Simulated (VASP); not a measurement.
The system is CuO.

```
Cu O
1.0
     4.16094    0.00000    0.00000
     0.00000    4.16094    0.00000
     0.00000    0.00000    3.88764
Cu O
3 3
Direct
  0.50000 0.00000 0.50000
  0.00000 0.50000 0.50000
  0.00000 0.00000 0.00000
  0.00000 0.00000 0.50000
  0.50000 0.00000 0.00000
  0.00000 0.50000 0.00000
```

| Quantity | Value |
| --- | --- |
| Program | VASP 6.6.1 |
| Task | relaxation of cell and atoms |
| Functional | LDA |
| Potentials or basis | VASP PAW LDA potentials, release 64 (Cu, O) |
| Cutoff | 600 eV |
| k mesh | 7 × 7 × 7 |
| Occupations | fermi-dirac, width 0.05 eV |
| Spin | no spin polarisation |

At the start: pressure -10.9 GPa; volume 11.22 Å³/atom.

Question: How do energy, volume and symmetry change on relaxing?

Answer: Over 11 steps the energy falls by 28.7 meV/atom and the volume is 10.39 Å³/atom (-7.4 %); space group P4/mmm (No. 123, to 0.1 Å) before and after.

The path:
```
step  energy change (eV)  largest force (eV/Å)  pressure (GPa)  volume (Å³)
   1              0.0000                0.0000          -10.94        67.31
   2             -0.0421                0.0000           10.88        60.11
   3             -0.1606                0.0000           -0.55        63.26
   4             -0.1606                0.0000           -0.36        63.18
   5             -0.1679                0.0000           -0.17        62.82
   6             -0.1721                0.0000            0.21        62.25
   7             -0.1721                0.0000            0.25        62.27
   8             -0.1721                0.0000            0.16        62.32
   9             -0.1721                0.0000            0.18        62.29
  10             -0.1721                0.0000           -0.15        62.43
  11             -0.1722                0.0000           -0.08        62.35
```

Final structure:
```
Cu O
1.0
     4.04130    0.00000    0.00000
     0.00000    4.04130    0.00000
     0.00000    0.00000    3.81770
Cu O
3 3
Cartesian
  2.0207 0.0000 1.9088
  0.0000 2.0207 1.9088
  0.0000 0.0000 0.0000
  0.0000 0.0000 1.9088
  2.0207 0.0000 0.0000
  0.0000 2.0207 0.0000
```

Caveat: an odd number of electrons without spin polarisation forces a metal; a magnetic or distorted state may lie lower.

Time and hardware: the LDA cell relaxation behind this (6 atoms in its input) took 19 min (wall time) on one MPI rank of virtual AMD Turin. Launch command: `mpirun -np 1 vasp_std > vasp.out`. The host was shared with other jobs, which can slow a run.
